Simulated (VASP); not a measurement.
# Ti: single point with r2SCAN

The system is Ti.

```xyz
2
Lattice="2.9500 0.0000 0.0000 -1.4750 2.5548 0.0000 0.0000 0.0000 4.6860" Properties=species:S:1:pos:R:3 pbc="T T T"
Ti    0.0000    1.7032    1.1715
Ti    1.4750    0.8516    3.5145
```

```json
{
 "Program": "VASP 6.6.1",
 "Task": "single point",
 "Functional": "r2SCAN",
 "Potentials or basis": "VASP PAW PBE potentials, release 64 (Ti_sv)",
 "Cutoff": "520 eV",
 "k mesh": "24 × 24 × 12",
 "Occupations": "gaussian, width 0.15 eV",
 "Spin": "no spin polarisation"
}
```

The pressure is -1.9 GPa. The band gap on the k mesh is zero (bands 12 and 13 overlap by 1.27 eV).

Stress tensor (GPa, compression positive):
```
-1.70  0.00  0.00
 0.00 -1.70  0.00
 0.00  0.00 -2.31
```

Levels at points of the mesh, in eV from the Fermi level:
| k point | band 8 | band 9 | band 10 | band 11 | band 12 | band 13 | band 14 | band 15 | band 16 | band 17 |
| --- | --- | --- | --- | --- | --- | --- | --- | --- | --- | --- |
| (0.00, 0.00, 0.00) | -34.08 | -6.58 | -2.82 | 0.49 | 0.86 | 0.86 | 0.94 | 1.37 | 1.37 | 1.81 |
| (0.50, 0.00, 0.00) | -34.15 | -2.50 | -2.23 | -1.90 | -0.84 | 0.63 | 0.67 | 1.23 | 3.48 | 3.70 |
| (0.00, 0.00, 0.50) | -34.12 | -4.67 | -4.67 | 0.05 | 0.05 | 0.78 | 0.78 | 0.78 | 0.78 | 2.97 |
| (0.50, 0.00, 0.50) | -34.23 | -2.63 | -2.63 | -0.86 | -0.86 | 1.20 | 1.20 | 1.89 | 1.89 | 3.61 |

Wall time 11 min on 1 thread of Intel(R) Xeon(R) 6975P-C (Granite Rapids), with other jobs on the host, peak memory 0.34 GiB.

Caveat: the PAW data sets were made with another functional, which shifts forces and pressure a little.
